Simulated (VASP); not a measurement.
# Sc3Al (Pm-3m) in VASP: notebook

Sc3Al is run at these levels: PBEsol; tasks: single point, relaxation of cell and atoms.

Everything below comes from runs of VASP 6.6.1. Logs are shortened: lines on timing, memory, paths and dates and some standing lists are left out, and cuts for length are marked.

## 1. The cell of the first run

The structure is cubic, space group Pm-3m (No. 221). Conventional cell: a = 5.219 Å, b = 5.219 Å, c = 5.219 Å, α = 90.00°, β = 90.00°, γ = 90.00°. Within 3.4 Å of Al (site symmetry m-3m) lie 6 Sc at 2.61 Å. Within 3.4 Å of Sc (site symmetry 4/mmm) lie 2 Al at 2.61 Å.

## 2. Single point, PBEsol

Input file INCAR:

```
PREC = Accurate
ENCUT = 500
EDIFF = 1E-6
ISMEAR = 1
SIGMA = 0.1
LREAL = False
LASPH = True
NELM = 120
ALGO = Normal
ISIF = 2
LWAVE = False
LCHARG = False
GGA = PS
NBANDS = 26
GGA_COMPAT = False
```

Input file KPOINTS:

```
regular mesh
0
Gamma
  5 5 5
```

Input file POSCAR:

```
Sc3Al
1.0
    5.2193447106      0.0000000000      0.0000000000
    0.0000000000      5.2193447106      0.0000000000
    0.0000000000      0.0000000000      5.2193447106
Al Sc
1 3
Direct
    0.0000000000      0.0000000000      0.0000000000
    0.5000000000      0.0000000000      0.0000000000
    0.0000000000      0.0000000000      0.5000000000
    0.0000000000      0.5000000000      0.0000000000
```

Potentials or basis: VASP PAW PBE potentials, release 64 (Al, Sc_sv).

Command:

```console
cat potpaw_PBE.64/Al/POTCAR potpaw_PBE.64/Sc_sv/POTCAR > POTCAR
mpirun -np 1 vasp_std > vasp.out
```

OUTCAR:

```text
PREC = Accurate
   ENCUT = 500
   EDIFF = 1E-6
   ISMEAR = 1
   LREAL = False
   LASPH = True
   NELM = 120
   ISIF = 2
   GGA = PS

 ion  position               nearest neighbor table
   1  0.000  0.000  0.000-   2 2.61   3 2.61   4 2.61   3 2.61   4 2.61   2 2.61
   2  0.500  0.000  0.000-   1 2.61   1 2.61
   3  0.000  0.000  0.500-   1 2.61   1 2.61
   4  0.000  0.500  0.000-   1 2.61   1 2.61

  LATTYP: Found a simple cubic cell.
 ALAT       =     5.2193447106

  Lattice vectors:

 A1 = (   5.2193447106,   0.0000000000,   0.0000000000)
 A2 = (   0.0000000000,   5.2193447106,   0.0000000000)
 A3 = (   0.0000000000,   0.0000000000,   5.2193447106)

Analysis of symmetry for initial positions (statically):
=====================================================================
 Subroutine PRICEL returns:
 Original cell was already a primitive cell.

 Routine SETGRP: Setting up the symmetry group for a
 simple cubic supercell.

 Subroutine GETGRP returns: Found 48 space group operations
 (whereof 48 operations were pure point group operations)
 out of a pool of 48 trial point group operations.

The static configuration has the point symmetry O_h .

Analysis of symmetry for dynamics (positions and initial velocities):
=====================================================================
 Subroutine PRICEL returns:
 Original cell was already a primitive cell.

 Routine SETGRP: Setting up the symmetry group for a
 simple cubic supercell.

 Subroutine GETGRP returns: Found 48 space group operations
 (whereof 48 operations were pure point group operations)
 out of a pool of 48 trial point group operations.

The dynamic configuration has the point symmetry O_h .

 Subroutine INISYM returns: Found 48 space group operations
 (whereof 48 operations are pure point group operations),
 and found     1 'primitive' translations

----------------------------------------------------------------------------------------

                                     Primitive cell

  volume of cell :     142.1831

  direct lattice vectors                    reciprocal lattice vectors
     5.219344711  0.000000000  0.000000000     0.191594933  0.000000000  0.000000000
     0.000000000  5.219344711  0.000000000     0.000000000  0.191594933  0.000000000
     0.000000000  0.000000000  5.219344711     0.000000000  0.000000000  0.191594933

  length of vectors
     5.219344711  5.219344711  5.219344711     0.191594933  0.191594933  0.191594933

  position of ions in fractional coordinates (direct lattice)
     0.000000000  0.000000000  0.000000000
     0.500000000  0.000000000  0.000000000
     0.000000000  0.000000000  0.500000000
     0.000000000  0.500000000  0.000000000

  ion indices of the primitive-cell ions
   primitive index   ion index
                 1           1
                 2           2
                 3           3
                 4           4

----------------------------------------------------------------------------------------

 KPOINTS: regular mesh

Automatic generation of k-mesh.
 Grid dimensions read from file:
 generate k-points for:    5    5    5

 Generating k-lattice:

  Cartesian coordinates                     Fractional coordinates (reciprocal lattice)
     0.038318987  0.000000000  0.000000000     0.200000000  0.000000000  0.000000000
     0.000000000  0.038318987  0.000000000     0.000000000  0.200000000  0.000000000
     0.000000000  0.000000000  0.038318987     0.000000000  0.000000000  0.200000000

  Length of vectors
     0.038318987  0.038318987  0.038318987

  Shift w.r.t. Gamma in fractional coordinates (k-lattice)
     0.000000000  0.000000000  0.000000000

 Subroutine IBZKPT returns following result:
 ===========================================

 Found     10 irreducible k-points:

 Following reciprocal coordinates:
            Coordinates               Weight
  0.000000  0.000000  0.000000      1.000000
  0.200000  0.000000  0.000000      6.000000
  0.400000  0.000000  0.000000      6.000000
  0.200000  0.200000  0.000000     12.000000
  0.400000  0.200000  0.000000     24.000000
  0.400000  0.400000  0.000000     12.000000
  0.200000  0.200000  0.200000      8.000000
  0.400000  0.200000  0.200000     24.000000
  0.400000  0.400000  0.200000     24.000000
  0.400000  0.400000  0.400000      8.000000
   k-points           NKPTS =     10   k-points in BZ     NKDIM =     10   number of bands    NBANDS=     26
   number of dos      NEDOS =    301   number of ions     NIONS =      4
   total plane-waves  NPLWV =  64000
   dimension x,y,z NGX =    40 NGY =   40 NGZ =   40
   dimension x,y,z NGXF=    80 NGYF=   80 NGZF=   80
   ions per type =               1   3
   NGX,Y,Z   is equivalent  to a cutoff of  12.74, 12.74, 12.74 a.u.
   NGXF,Y,Z  is equivalent  to a cutoff of  25.48, 25.48, 25.48 a.u.
 SYSTEM =  unknown system
   PREC   = accura    normal or accurate (medium, high low for compatibility)
   ISTART =      0    job   : 0-new  1-cont  2-samecut
   ICHARG =      2    charge: 1-file 2-atom 10-const
   ISPIN  =      1    spin polarized calculation?
   LNONCOLLINEAR =      F non collinear calculations
   LSORBIT =      F    spin-orbit coupling
   LASPH  =      T    aspherical Exc in radial PAW
   ENCUT  =  500.0 eV  36.75 Ry    6.06 a.u.   9.52  9.52  9.52*2*pi/ulx,y,z
   NELM   =    120;   NELMIN=  2; NELMDL= -5     # of ELM steps
   EDIFF  = 0.1E-05   stopping-criterion for ELM
   LREAL  =      F    real-space projection
[... 7 lines left out ...]
   TEBEG  =    0.0;   TEEND  =   0.0 temperature during run
   PSTRESS=    0.0 pullay stress
   NELECT =      36.0000    total number of electrons
   NUPDOWN=      -1.0000    fix difference up-down
   EMIN   =  10.00;   EMAX   =-10.00  energy-range for DOS
   EFERMI =   0.00;   METHOD = LEGACY
   ISMEAR =     1;   SIGMA  =   0.10  broadening in eV -4-tet -1-fermi 0-gaus
   EFERMI_NEDOS =   21; number of points for ismear=-14 and -15
   IALGO  =     38    algorithm
   IMIX   =      4    mixing-type and parameters
     AMIX     =   0.40;   BMIX     =  1.00
     AMIX_MAG =   1.60;   BMIX_MAG =  1.00
  volume/ion in A,a.u.               =      35.55       239.87
  Fermi-wavevector in a.u.,A,eV,Ry     =   1.035682  1.957155 14.594110  1.072637
  Thomas-Fermi vector in A             =   2.170037
   LORBIT       =      0    0 simple, 1 ext, 2 COOP (PROOUT), +10 PAW based schemes
   GGA     = PS    functional components
   LHFCALC =     F    Hartree Fock is set to
   AEXX    =    0.0000 exact exchange contribution
   IVDW    =     0    specifies the selected vdW correction
   LEPSILON=     F    determine dielectric tensor
   LRPA    =     F    only Hartree local field effects (RPA)
 non-spin polarized calculation
 Methfessel and Paxton  Order N= 1 SIGMA  =   0.10
  energy-cutoff  :      500.00
  volume of cell :      142.18
 maximum number of plane-waves:      3695
 NGX is ok and might be reduce to    40

 number of electron      35.9999987 magnetization

 Free energy of the ion-electron system (eV)
  ---------------------------------------------------
  ext. energy  EPLUGINS =         0.00000000
  ---------------------------------------------------
  free energy    TOTEN  =       -20.12285368 eV

  energy without entropy =      -20.12963840  energy(sigma->0) =      -20.12511525

 E-fermi :   1.6894     XC(G=0):  -7.9858

 val. band max:        1.6758511547   @ k =   0.2000   0.0000   0.0000
 cond. band min:       1.7094358551   @ k =   0.4000   0.2000   0.0000
 fundamental gap:      0.0335847004
 Fermi energy:         1.6893801740

 k-point     1 :       0.0000    0.0000    0.0000
  band No.  band energies     occupation
      1     -48.3264      2.00000
      2     -48.3140      2.00000
      3     -48.3140      2.00000
      4     -27.1190      2.00000
      5     -27.1190      2.00000
      6     -27.1190      2.00000
[... 18 lines left out ...]
     25       3.3106     -0.00000
     26       3.3106     -0.00000

 k-point     2 :       0.2000    0.0000    0.0000
  band No.  band energies     occupation
      1     -48.3254      2.00000
      2     -48.3150      2.00000
      3     -48.3140      2.00000
      4     -27.1169      2.00000
      5     -27.1167      2.00000
      6     -27.1167      2.00000
[... 18 lines left out ...]
     25       3.2545     -0.00000
     26       3.3218     -0.00000

 k-point     3 :       0.4000    0.0000    0.0000
  band No.  band energies     occupation
      1     -48.3229      2.00000
      2     -48.3173      2.00000
      3     -48.3139      2.00000
      4     -27.1134      2.00000
      5     -27.1116      2.00000
      6     -27.1116      2.00000
[... 18 lines left out ...]
     25       3.2026     -0.00000
     26       3.3384     -0.00000

 k-point     4 :       0.2000    0.2000    0.0000
  band No.  band energies     occupation
      1     -48.3244      2.00000
      2     -48.3154      2.00000
      3     -48.3145      2.00000
      4     -27.1223      2.00000
      5     -27.1147      2.00000
      6     -27.1117      2.00000
[... 18 lines left out ...]
     25       3.1799     -0.00000
     26       3.4020     -0.00000

 k-point     5 :       0.4000    0.2000    0.0000
  band No.  band energies     occupation
      1     -48.3221      2.00000
      2     -48.3173      2.00000
      3     -48.3147      2.00000
      4     -27.1255      2.00000
      5     -27.1102      2.00000
      6     -27.1091      2.00000
[... 18 lines left out ...]
     25       3.2073     -0.00000
     26       3.3464     -0.00000

 k-point     6 :       0.4000    0.4000    0.0000
  band No.  band energies     occupation
      1     -48.3201      2.00000
      2     -48.3176      2.00000
      3     -48.3164      2.00000
      4     -27.1356      2.00000
      5     -27.1076      2.00000
      6     -27.1074      2.00000
[... 18 lines left out ...]
     25       3.1201     -0.00000
     26       3.1915     -0.00000

 k-point     7 :       0.2000    0.2000    0.2000
  band No.  band energies     occupation
      1     -48.3235      2.00000
      2     -48.3153      2.00000
      3     -48.3153      2.00000
      4     -27.1245      2.00000
      5     -27.1175      2.00000
      6     -27.1175      2.00000
[... 18 lines left out ...]
     25       3.1390     -0.00000
     26       3.3922     -0.00000

 k-point     8 :       0.4000    0.2000    0.2000
  band No.  band energies     occupation
      1     -48.3214      2.00000
      2     -48.3174      2.00000
      3     -48.3153      2.00000
      4     -27.1270      2.00000
      5     -27.1228      2.00000
      6     -27.1189      2.00000
[... 18 lines left out ...]
     25       3.0989     -0.00000
     26       3.2458     -0.00000

 k-point     9 :       0.4000    0.4000    0.2000
  band No.  band energies     occupation
      1     -48.3197      2.00000
      2     -48.3176      2.00000
      3     -48.3167      2.00000
      4     -27.1356      2.00000
      5     -27.1249      2.00000
      6     -27.1242      2.00000
[... 18 lines left out ...]
     25       2.9293     -0.00000
     26       3.0322     -0.00000

 k-point    10 :       0.4000    0.4000    0.4000
  band No.  band energies     occupation
      1     -48.3188      2.00000
      2     -48.3176      2.00000
      3     -48.3176      2.00000
      4     -27.1360      2.00000
      5     -27.1351      2.00000
      6     -27.1351      2.00000
[... 18 lines left out ...]
     25       2.8649     -0.00000
     26       2.8649     -0.00000

------------------------ aborting loop because EDIFF is reached ----------------------------------------

  FORCE on cell =-STRESS in cart. coord.  units (eV):
  Direction    XX          YY          ZZ          XY          YZ          ZX
  --------------------------------------------------------------------------------------
  -------------------------------------------------------------------------------------
  Total        0.0268739      0.0268739      0.0268739     -0.0000000     -0.0000000      0.0000000
  in kB        0.3028261      0.3028261      0.3028261     -0.0000000     -0.0000000      0.0000000
  external PRESSURE =       0.3028261 kB  Pullay stress =       0.0000000 kB

 VOLUME and BASIS-vectors are now :
 -----------------------------------------------------------------------------
  energy-cutoff  :      500.00
  volume of cell :      142.18
      direct lattice vectors                 reciprocal lattice vectors
     5.219344711  0.000000000  0.000000000     0.191594933  0.000000000  0.000000000
     0.000000000  5.219344711  0.000000000     0.000000000  0.191594933  0.000000000
     0.000000000  0.000000000  5.219344711     0.000000000  0.000000000  0.191594933

 POSITION                                       TOTAL-FORCE (eV/Angst)
 -----------------------------------------------------------------------------------
      0.00000      0.00000      0.00000         0.000000      0.000000      0.000000
      2.60967      0.00000      0.00000         0.000000      0.000000      0.000000
      0.00000      0.00000      2.60967         0.000000      0.000000      0.000000
      0.00000      2.60967      0.00000         0.000000      0.000000      0.000000
 -----------------------------------------------------------------------------------
    total drift:                               -0.000000     -0.000000     -0.000000

  FREE ENERGIE OF THE ION-ELECTRON SYSTEM (eV)
  ---------------------------------------------------
  free  energy   TOTEN  =       -20.1228536819 eV

  energy  without entropy=      -20.1296384002  energy(sigma->0) =      -20.12511525
```

It took 50 s on 1 thread of Intel Xeon (Emerald Rapids), shared host; peak memory 0.24 GiB.

Results:

| Item | Value |
| --- | --- |
| Free energy | -20.1229 eV |
| Pressure | 0.0 GPa |
| Band gap on the k mesh | zero (bands 18 and 19 overlap by 0.61 eV) |

Caveat: the PAW data sets were made with another functional, which shifts forces and pressure a little.

## 3. Single point, PBEsol

This run uses another cell than the first one, of 20.91 Å³/atom.

Changes to INCAR since step 2:

```diff
@@ -11,4 +11,6 @@
 LWAVE = False
-LCHARG = False
+LCHARG = True
 GGA = PS
+LELF = True
+LVHAR = True
 NBANDS = 26
```

Input file KPOINTS:

```
regular mesh
0
Gamma
  6 6 6
```

Input file POSCAR:

```
Sc3Al
1.0
    4.3734391647      0.0000000000      0.0000000000
    0.0000000000      4.3734391647      0.0000000000
    0.0000000000      0.0000000000      4.3734391647
Al Sc
1 3
Direct
    0.0000000000      0.0000000000      0.0000000000
    0.0000000000      0.5000000000      0.5000000000
    0.5000000000      0.0000000000      0.5000000000
    0.5000000000      0.5000000000      0.0000000000
```

Potentials or basis: VASP PAW PBE potentials, release 64 (Al, Sc_sv).

Command:

```console
cat potpaw_PBE.64/Al/POTCAR potpaw_PBE.64/Sc_sv/POTCAR > POTCAR
mpirun -np 1 vasp_std > vasp.out
```

Run time: 38 s. Hardware: 1 thread of Intel Xeon 8481C, shared host; peak memory 0.18 GiB.

The run converged. Its results:

- Free energy: -24.9494 eV
- Pressure: 0.1 GPa
- Band gap on the k mesh: zero (bands 18 and 19 overlap by 1.31 eV)

Levels at points of the mesh, in eV from the Fermi level:
| k point | band 16 | band 17 | band 18 | band 19 | band 20 | band 21 |
| --- | --- | --- | --- | --- | --- | --- |
| (0.00, 0.00, 0.00) | -1.03 | -0.42 | -0.42 | -0.42 | 0.75 | 0.75 |
| (0.50, 0.00, 0.00) | -0.78 | -0.78 | 0.11 | 0.21 | 0.93 | 0.93 |
| (0.50, 0.50, 0.00) | -1.45 | -0.93 | 0.25 | 0.51 | 0.51 | 1.17 |
| (0.50, 0.50, 0.50) | -1.48 | -1.06 | -1.06 | -1.06 | 0.55 | 1.49 |

Caveat: the PAW data sets were made with another functional, which shifts forces and pressure a little.

## 4. Relaxation of cell and atoms, PBEsol

This run uses another cell than the first one, of 20.91 Å³/atom.

Input file INCAR:

```
SYSTEM = Sc3Al
PREC     = Accurate       ! precision mode
ENCUT    = 500            ! plane-wave cutoff, eV
EDIFF    = 1E-7           ! SCF threshold, eV
ISMEAR   = 1              ! smearing method
SIGMA    = 0.1            ! smearing width, eV
LREAL    = .FALSE.        ! projectors in reciprocal space
LASPH    = .TRUE.         ! aspherical terms in the spheres
NELM     = 120            ! most SCF steps
ALGO     = Normal         ! electronic algorithm
ISIF     = 3              ! what is computed and relaxed
LWAVE    = .FALSE.        ! write WAVECAR
LCHARG   = .FALSE.        ! write CHGCAR
GGA      = PS             ! functional
IBRION   = 2              ! ionic algorithm
NSW      = 50             ! ionic steps
EDIFFG   = -0.01          ! ionic threshold
GGA_COMPAT= .FALSE.      
NELMIN   = 4
```

Input file KPOINTS:

```
regular mesh
0
G
  6 6 6
  0 0 0
```

POSCAR is that of step 3.

Command:

```console
cat potpaw_PBE.64/Al/POTCAR potpaw_PBE.64/Sc_sv/POTCAR > POTCAR
mpirun -np 1 vasp_std > vasp.out
```

Wall time 20 s (1 thread of Intel Xeon 8481C, shared host); peak memory 0.18 GiB.

Results (log left out):

| Item | Value |
| --- | --- |
| Free energy | -24.9494 eV |
| Pressure after relaxing | 0.1 GPa |
| Band gap on the k mesh | zero (bands 18 and 19 overlap by 1.31 eV) |

Final structure:
```cif
data_structure
_symmetry_space_group_name_H-M 'P 1'
_symmetry_Int_Tables_number 1
_cell_length_a 4.3734
_cell_length_b 4.3734
_cell_length_c 4.3734
_cell_angle_alpha 90.000
_cell_angle_beta 90.000
_cell_angle_gamma 90.000
_cell_volume 83.65
loop_
_atom_site_label
_atom_site_type_symbol
_atom_site_fract_x
_atom_site_fract_y
_atom_site_fract_z
_atom_site_occupancy
Al1 Al 0.00000 0.00000 0.00000 1
Sc1 Sc 0.00000 0.50000 0.50000 1
Sc2 Sc 0.50000 0.00000 0.50000 1
Sc3 Sc 0.50000 0.50000 0.00000 1
```

Levels at points of the mesh, in eV from the Fermi level:
```
           k point  band 15  band 16  band 17  band 18  band 19  band 20  band 21  band 22
(0.00, 0.00, 0.00)    -1.03    -1.03    -0.42    -0.42    -0.42     0.75     0.75     0.75
(0.50, 0.00, 0.00)    -1.35    -0.78    -0.78     0.11     0.21     0.93     0.93     1.65
(0.50, 0.50, 0.00)    -2.78    -1.45    -0.93     0.25     0.51     0.51     1.17     1.17
(0.50, 0.50, 0.50)    -1.48    -1.48    -1.06    -1.06    -1.06     0.55     1.49     1.49
```

Caveat: the relaxation stopped at its first step, so nothing moved; the PAW data sets were made with another functional, which shifts forces and pressure a little.

## 5. Summary

| task | cell | k mesh | gap on the mesh (eV) | pressure (GPa) |
| --- | --- | --- | --- | --- |
| single point | a = 5.219 Å, 4 atoms, atomic positions A | 5 × 5 × 5 | none | 0.0 |
| single point | a = 4.373 Å, 4 atoms, atomic positions B | 6 × 6 × 6 | none | 0.1 |
| relaxation of cell and atoms | relaxed from a = 4.373 Å, 4 atoms, atomic positions B | 6 × 6 × 6 | none | 0.1 |

Alike in all rows: level PBEsol; potentials or basis VASP PAW PBE potentials, release 64 (Al, Sc_sv); no spin polarisation; cutoff (eV) 500; smearing methfessel-paxton 0.1 eV.

Caveats: the PAW data sets were made with another functional, which shifts forces and pressure a little; the relaxation stopped at its first step, so nothing moved (at least some runs).

Absolute energies hang on the potentials; compare differences alone.

The gap in the log of VASP goes by the Fermi energy; the results here count the filled bands.